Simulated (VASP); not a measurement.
## GdN: single point with PBEsol+U

The system is GdN.

```
Gd N
1.0
     0.00000    2.49950    2.49950
     2.49950    0.00000    2.49950
     2.49950    2.49950    0.00000
Gd N
1 1
Direct
  0.50000 0.50000 0.50000
  0.00000 0.00000 0.00000
```

| Property | Result |
| --- | --- |
| Program | VASP 6.6.1 |
| Task | single point |
| Functional | PBEsol |
| Potentials or basis | VASP PAW PBE potentials, release 64 (Gd, N) |
| Cutoff | 600 eV |
| k mesh | 7 × 7 × 7 |
| Occupations | gaussian, width 0.05 eV |
| Spin | collinear spin |
| Starting moments | [7.46, -0.45] μB |
| Fixed moment | 6.3 μB |
| Hubbard terms | Gd f U = 5.0 eV, J = 0.9 eV |

- Pressure: -6.3 GPa
- Net moment: 6.30 μB per cell
- Site moments: Gd +6.70; N -0.31 μB
- Valence electrons inside the program's atomic spheres: Gd 15.22; N 3.57

Eigenvalues of the final occupation matrices:
```csv
site,spin,trace,eigenvalues
site 1 f,1,6.91,0.99 0.99 0.99 0.99 0.99 0.99 0.99
site 1 f,2,0.08,0.01 0.01 0.01 0.01 0.02 0.02 0.02
```

Wall time 100 s on 1 thread of Intel Xeon 8481C, on a shared host, peak memory 0.2 GiB.

Caveat: the cell stands under tension; the PAW data sets were made with another functional, which shifts forces and pressure a little; spin-orbit coupling is left out, which moves the levels of the heavy elements; the total moment is fixed, so each spin has its own Fermi level and the state may be an excited one; a cell with one magnetic atom can't hold antiferromagnetic order, which such compounds often take.
